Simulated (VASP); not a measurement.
# CoH (I4mm) in VASP: electric field gradients with r2SCAN

Aim: the electric field gradients of CoH with r2SCAN.

Everything below comes from runs of VASP 6.6.1. Logs are shortened: lines on timing, memory, paths and dates and some standing lists are left out, and cuts for length are marked.

### 1 The cell of the first run

The structure is tetragonal, space group I4mm (No. 107). The conventional cell has a = 2.606 Å, b = 2.606 Å, c = 3.686 Å, α = 90.00°, β = 90.00°, γ = 90.00°. Co (site symmetry 4mm) has 6 H at 1.57 to 2.12 Å within 2.2 Å. H (site symmetry 4mm) has 6 Co at 1.57 to 2.12 Å within 2.2 Å.

### 2 Electric field gradients, r2SCAN, collinear spin, ferromagnetic start (shortest bond scaled by 0.85)

Input file POSCAR:

```
CoH
1.0
    0.0000000000      1.8429617100      1.8429617100
    1.8429617100      0.0000000000      1.8429617100
    1.8429617100      1.8429617100      0.0000000000
Co H
1 1
Direct
   -0.0375000000     -0.0375000000      0.0375000000
    0.5375000000      0.5375000000      0.4625000000
```

Input file INCAR.step1:

```
SYSTEM = CoH
PREC = Accurate
ENCUT = 560
ISMEAR = -1
SIGMA = 0.05
LREAL = .False.
LASPH = .True.
NELM = 200
ISPIN = 2
MAGMOM = 2 0
LMAXMIX = 4
NBANDS = 20
GGA = PE
ALGO = Normal
EDIFF = 1E-5
LWAVE = .True.
LCHARG = .False.
GGA_COMPAT = .False.
```

Input file INCAR.step2:

```
SYSTEM = CoH
PREC = Accurate
ENCUT = 560
EDIFF = 1E-8
ISMEAR = -1
SIGMA = 0.05
LREAL = .False.
LASPH = .True.
NELM = 200
ALGO = Normal
ISIF = 2
LWAVE = .False.
LCHARG = .False.
ISPIN = 2
MAGMOM = 2 0
LORBIT = 11
LMAXMIX = 4
METAGGA = R2SCAN
LMIXTAU = .True.
LEFG = .True.
NBANDS = 20
ISTART = 1
GGA_COMPAT = .False.
```

Input file KPOINTS:

```
Automatic mesh
0
Gamma
  13 13 13
  0 0 0
```

Potentials or basis: VASP PAW PBE potentials, release 64 (Co_sv, H).

Command:

```console
$ cat potpaw_PBE.64/Co_sv/POTCAR potpaw_PBE.64/H/POTCAR > POTCAR
$ cp INCAR.step1 INCAR
$ mpirun -np 1 vasp_std > vasp.out
$ cp INCAR.step2 INCAR
$ mpirun -np 1 vasp_std > vasp.out
```

OUTCAR:

```text
SYSTEM = CoH
   PREC = Accurate
   ENCUT = 560
   EDIFF = 1E-8
   ISMEAR = -1
   LREAL = .False.
   LASPH = .True.
   NELM = 200
   ISIF = 2
   ISPIN = 2
   LORBIT = 11
   METAGGA = R2SCAN
   ISTART = 1

 ion  position               nearest neighbor table
   1  0.962  0.962  0.038-   2 1.57
   2  0.538  0.538  0.462-   1 1.57

  LATTYP: Found a face centered cubic cell.
 ALAT       =     3.6859234200

  Lattice vectors:

 A1 = (   0.0000000000,   1.8429617100,   1.8429617100)
 A2 = (   1.8429617100,   0.0000000000,   1.8429617100)
 A3 = (   1.8429617100,   1.8429617100,   0.0000000000)

Analysis of symmetry for initial positions (statically):
=====================================================================
 Subroutine PRICEL returns:
 Original cell was already a primitive cell.

 Routine SETGRP: Setting up the symmetry group for a
 face centered cubic supercell.

 Subroutine GETGRP returns: Found  8 space group operations
 (whereof  8 operations were pure point group operations)
 out of a pool of 48 trial point group operations.

The static configuration has the point symmetry C_4v.

Analysis of symmetry for dynamics (positions and initial velocities):
=====================================================================
 Subroutine PRICEL returns:
 Original cell was already a primitive cell.

 Routine SETGRP: Setting up the symmetry group for a
 face centered cubic supercell.

 Subroutine GETGRP returns: Found  8 space group operations
 (whereof  8 operations were pure point group operations)
 out of a pool of 48 trial point group operations.

The dynamic configuration has the point symmetry C_4v.

Analysis of structural, dynamic, and magnetic symmetry:
=====================================================================
 Subroutine PRICEL returns:
 Original cell was already a primitive cell.

 Routine SETGRP: Setting up the symmetry group for a
 face centered cubic supercell.

 Subroutine GETGRP returns: Found  8 space group operations
 (whereof  8 operations were pure point group operations)
 out of a pool of 48 trial point group operations.

The overall configuration has the point symmetry C_4v.

 Subroutine INISYM returns: Found  8 space group operations
 (whereof  8 operations are pure point group operations),
 and found     1 'primitive' translations

----------------------------------------------------------------------------------------

                                     Primitive cell

  volume of cell :      12.5193

  direct lattice vectors                    reciprocal lattice vectors
     0.000000000  1.842961710  1.842961710    -0.271302435  0.271302435  0.271302435
     1.842961710  0.000000000  1.842961710     0.271302435 -0.271302435  0.271302435
     1.842961710  1.842961710  0.000000000     0.271302435  0.271302435 -0.271302435

  length of vectors
     2.606341445  2.606341445  2.606341445     0.469909602  0.469909602  0.469909602

  position of ions in fractional coordinates (direct lattice)
     0.962500000  0.962500000  0.037500000
     0.537500000  0.537500000  0.462500000

  ion indices of the primitive-cell ions
   primitive index   ion index
                 1           1
                 2           2

----------------------------------------------------------------------------------------

 KPOINTS: Automatic mesh

Automatic generation of k-mesh.
 Grid dimensions read from file:
 generate k-points for:   13   13   13

 Generating k-lattice:

  Cartesian coordinates                     Fractional coordinates (reciprocal lattice)
    -0.020869418  0.020869418  0.020869418     0.076923077  0.000000000  0.000000000
     0.020869418 -0.020869418  0.020869418     0.000000000  0.076923077  0.000000000
     0.020869418  0.020869418 -0.020869418     0.000000000  0.000000000  0.076923077

  Length of vectors
[... 55 lines left out ...]
   EDIFF  = 0.1E-07   stopping-criterion for ELM
   LREAL  =      F    real-space projection
   EDIFFG = 0.1E-06   stopping-criterion for IOM
   NSW    =      0    number of steps for IOM
   IBRION =     -1    ionic relax: 0-MD 1-quasi-New 2-CG
   NFREE  =      0    steps in history (QN), initial steepest desc. (CG)
   ISIF   =      2    stress and relaxation
   ISYM   =      2    0-nonsym 1-usesym 2-fastsym
   POTIM  = 0.5000    time-step for ionic-motion
   TEBEG  =    0.0;   TEEND  =   0.0 temperature during run
   PSTRESS=    0.0 pullay stress
   NELECT =      18.0000    total number of electrons
   NUPDOWN=      -1.0000    fix difference up-down
   EMIN   =  10.00;   EMAX   =-10.00  energy-range for DOS
   EFERMI =   0.00;   METHOD = LEGACY
   ISMEAR =    -1;   SIGMA  =   0.05  broadening in eV -4-tet -1-fermi 0-gaus
   EFERMI_NEDOS =   21; number of points for ismear=-14 and -15
   IALGO  =     38    algorithm
   IMIX   =      4    mixing-type and parameters
     AMIX     =   0.40;   BMIX     =  1.00
     AMIX_MAG =   1.60;   BMIX_MAG =  1.00
  volume/ion in A,a.u.               =       6.26        42.24
  Fermi-wavevector in a.u.,A,eV,Ry     =   1.847734  3.491710 46.451915  3.414119
  Thomas-Fermi vector in A             =   2.898502
   LORBIT       =     11    0 simple, 1 ext, 2 COOP (PROOUT), +10 PAW based schemes
   METAGGA = R2SCAN    functional components
   LHFCALC =     F    Hartree Fock is set to
   AEXX    =    0.0000 exact exchange contribution
   IVDW    =     0    specifies the selected vdW correction
   LEPSILON=     F    determine dielectric tensor
   LRPA    =     F    only Hartree local field effects (RPA)
 spin polarized calculation
  energy-cutoff  :      560.00
  volume of cell :       12.52
 maximum number of plane-waves:       386
   NGX =  9   NGY =  9   NGZ =  9

 number of electron      17.9999959 magnetization       1.4124669

 Free energy of the ion-electron system (eV)
  ---------------------------------------------------
  ext. energy  EPLUGINS =         0.00000000
  ---------------------------------------------------
  free energy    TOTEN  =       -16.48894417 eV

  energy without entropy =      -16.48164328  energy(sigma->0) =      -16.48529373

 E-fermi :  11.8010     XC(G=0): -15.0160

 val. band max:       11.7935615918   @ k =  -0.4615   0.4615   0.0769
 cond. band min:      11.8048203346   @ k =   0.3846   0.1538  -0.4615
 fundamental gap:      0.0112587428
 Fermi energy:        11.8010480241

 spin component 1

 k-point     1 :       0.0000    0.0000    0.0000
  band No.  band energies     occupation
      1     -88.2639      1.00000
      2     -50.0399      1.00000
      3     -50.0138      1.00000
      4     -50.0138      1.00000
      5      -1.3620      1.00000
      6       8.2810      1.00000
[... 541 lines left out ...]
     19      47.2199      0.00000
     20      51.5405      0.00000

 [... further k-points ...]

 spin component 2

 k-point     1 :       0.0000    0.0000    0.0000
  band No.  band energies     occupation
      1     -85.8217      1.00000
      2     -47.6716      1.00000
      3     -47.5831      1.00000
      4     -47.5831      1.00000
      5      -1.6815      1.00000
      6      10.6246      1.00000
[... 541 lines left out ...]
     19      47.8264      0.00000
     20      52.0523      0.00000

 [... further k-points ...]

------------------------ aborting loop because EDIFF is reached ----------------------------------------

  FORCE on cell =-STRESS in cart. coord.  units (eV):
  Direction    XX          YY          ZZ          XY          YZ          ZX
  --------------------------------------------------------------------------------------
  -------------------------------------------------------------------------------------
  Total       -0.3990503     -0.3990503      0.7375020      0.0000000      0.0000000     -0.0000000
  in kB      -51.0692317    -51.0692317     94.3832296      0.0000000      0.0000000     -0.0000000
  external PRESSURE =      -2.5850779 kB  Pullay stress =       0.0000000 kB

 VOLUME and BASIS-vectors are now :
 -----------------------------------------------------------------------------
  energy-cutoff  :      560.00
  volume of cell :       12.52
      direct lattice vectors                 reciprocal lattice vectors
     0.000000000  1.842961710  1.842961710    -0.271302435  0.271302435  0.271302435
     1.842961710  0.000000000  1.842961710     0.271302435 -0.271302435  0.271302435
     1.842961710  1.842961710  0.000000000     0.271302435  0.271302435 -0.271302435

 POSITION                                       TOTAL-FORCE (eV/Angst)
 -----------------------------------------------------------------------------------
      1.84296      1.84296      3.54770         0.000000      0.000000      0.921943
      1.84296      1.84296      1.98118         0.000000      0.000000     -0.921943
 -----------------------------------------------------------------------------------
    total drift:                               -0.000000     -0.000000      0.005057

  FREE ENERGIE OF THE ION-ELECTRON SYSTEM (eV)
  ---------------------------------------------------
  free  energy   TOTEN  =       -16.4889441715 eV

  energy  without entropy=      -16.4816432802  energy(sigma->0) =      -16.48529373

 Electric field gradients (V/A^2)
---------------------------------------------------------------------
 ion       V_xx      V_yy      V_zz      V_xy      V_xz      V_yz
---------------------------------------------------------------------
   1       6.162     6.162   -12.325    -0.007    -0.007    -0.007
   2      -2.352    -2.352     4.704    -0.001    -0.001    -0.001
---------------------------------------------------------------------

 Electric field gradients after diagonalization (V/A^2)
 (convention: |V_zz| > |V_xx| > |V_yy|)
----------------------------------------------------------------------
 ion       V_xx      V_yy      V_zz     asymmetry (V_yy - V_xx)/ V_zz
----------------------------------------------------------------------
   1       6.170     6.155   -12.325       0.001
   2      -2.353    -2.351     4.704       0.000
----------------------------------------------------------------------

           NMR quadrupolar parameters

 Cq : quadrupolar parameter    Cq=e*Q*V_zz/h
 eta: asymmetry parameters     (V_yy - V_xx)/ V_zz
 Q  : nuclear electric quadrupole moment in mb (millibarn)
----------------------------------------------------------------------
 ion       Cq(MHz)       eta       Q (mb)
----------------------------------------------------------------------
   1      -0.030       0.001       1.000
   2       0.011       0.000       1.000
----------------------------------------------------------------------

 total charge

# of ion       s       p       d       tot
------------------------------------------
    1        2.198   6.126   6.814  15.139
    2        0.533   0.047   0.000   0.580
--------------------------------------------------
tot          2.731   6.173   6.814  15.719

 magnetization (x)

# of ion       s       p       d       tot
------------------------------------------
    1       -0.006  -0.009   1.537   1.523
    2       -0.001  -0.006   0.000  -0.007
--------------------------------------------------
tot         -0.007  -0.015   1.537   1.515
```

It took 6.4 min on 1 thread of AMD EPYC 9R14 (Zen 4), shared host; peak memory 0.16 GiB.

Results:

| Item | Value |
| --- | --- |
| Free energy | -16.4889 eV |
| Pressure | -0.3 GPa |
| Largest force | 0.922 eV/Å |
| Net moment | 1.41 μB per cell |
| Site moments | Co +1.52; H -0.01 μB |
| Largest electric field gradient by atom | Co -12.3; H +4.7 V/Å² |
| Valence electrons inside the program's atomic spheres | Co 15.14; H 0.58 |

Forces on the atoms (eV/Å):
```
Co   0.000  0.000  0.922
H    0.000  0.000 -0.922
```

Levels at points of the mesh, in eV from the Fermi level:
Spin up:
```
           k point  band 6  band 7  band 8  band 9  band 10  band 11  band 12  band 13  band 14  band 15
(0.00, 0.00, 0.00)   -3.52   -3.52   -3.45   -2.25    -2.15    14.49    21.16    22.10    22.10    23.40
```
Spin down:
| k point | band 6 | band 7 | band 8 | band 9 | band 10 | band 11 |
| --- | --- | --- | --- | --- | --- | --- |
| (0.00, 0.00, 0.00) | -1.18 | -1.18 | -1.07 | -0.77 | -0.58 | 14.56 |

Electric field gradients, principal values (V/Å²):
```csv
atom,least,middle,greatest (by size)
1 Co,6.155,6.170,-12.325
2 H,-2.351,-2.353,4.704
```

Caveat: the cell differs from its parent crystal (shortest bond scaled by 0.85); the stress differs along the axes, from -5 to 9 GPa; without QUAD_EFG the Cq values of the log hold for a quadrupole moment of 1 mb, not for the nuclei; the PAW data sets were made with another functional, which shifts forces and pressure a little.
